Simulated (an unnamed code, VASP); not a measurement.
**BN in VASP and in the unnamed code**

File POSCAR:

```
BN
1.0
    2.5572306852      0.0000000000      0.0000000000
   -1.2711622815      2.2189130743      0.0000000000
   -0.6430342018     -1.1094565371      3.0818205403
N B
1 1
Direct
    0.6685060000      0.3323850000      0.9849990000
    0.9796430000      0.9834990000      0.0018060000
```

Contents of INCAR.step1:

```
ALGO = Normal
EDIFF = 1E-4
ENCUT = 520
GGA = PE
ISMEAR = -1
LASPH = True
LCHARG = False
LREAL = False
LWAVE = True
NBANDS = 11
NELM = 80
PREC = Accurate
SIGMA = 0.05
```

File INCAR.step2:

```
ALGO = Normal
EDIFF = 1E-6
ENCUT = 520
ISIF = 2
ISMEAR = -1
ISTART = 1
LASPH = True
LCHARG = False
LMIXTAU = True
LREAL = False
LWAVE = False
METAGGA = R2SCAN
NBANDS = 11
NELM = 80
PREC = Accurate
SIGMA = 0.05
```

File KPOINTS:

```
k-points
0
Gamma
  13 13 9
```

The input input.yaml:

```yaml
crystal:
  lattice:
    - [2.5572306852, 0.0, 0.0]
    - [-1.2711622815, 2.2189130743, 0.0]
    - [-0.6430342018, -1.1094565371, 3.0818205403]
  atoms:
    - { symbol: "N", position: [0.668506, 0.332385, 0.984999] }
    - { symbol: B, position: [0.979643, 0.983499, 0.001806] }
hamiltonian:
  xc: r2scan
  pseudopotentials: { kind: paw }
kpoints:
  mp_grid: { grid: [13, 13, 9] }
scf:
  occupations: { method: fermi_dirac, width: 0.05 }
output:
  forces: true
  stress: true
  eigenvalues: true
```

Alike in both runs: task single point; functional r2SCAN; k mesh 13 × 13 × 9; occupations fermi-dirac, width 0.05 eV; no spin polarisation.

```csv
,VASP,unnamed code
version,VASP 6.6.1,unnamed code
potentials or method,"VASP PAW PBE potentials, release 64 (N, B)",unnamed-code PAW
plane-wave cutoff (eV),520,500
valence electrons in the cell,8,8
```

```tsv
	VASP	unnamed code	unnamed code less VASP
gap on the k mesh at the Fermi level (eV)	3.33	3.31	-0.023
least direct gap on the mesh (eV)	5.06	5.01	-0.050
pressure (GPa)	-13.3	-13.7	-0.36
traceless stress, the component that is largest in VASP (GPa)	17.78	18.38	+0.601
rms of the force components (eV/Å)	1.381	1.387	+0.0059
```

VASP's potentials were made for PBE, not for r2SCAN. Atom by atom the forces differ by 0.006 eV/Å (rms over components). With one functional, cell and mesh, what is left measures potentials, basis and numerics.

Noted on the unnamed code's run: odd divisions of the mesh miss points on the zone boundary, where band edges often lie, so the gap on the mesh can be too wide.

Run times:

- unnamed code: 6.9 s of wall time on 2 threads of an Intel Xeon Platinum 8488C (Sapphire Rapids), started by `dft run input.yaml --threads 2 --pin off --max-ram 5632MiB --backend cpu --events-out ev --progress --plain --runs-dir out`.

Each time is that of a single run on a host shared with other jobs, which can slow it. A run may also have computed things that aren't shown. The unnamed code was a development build.
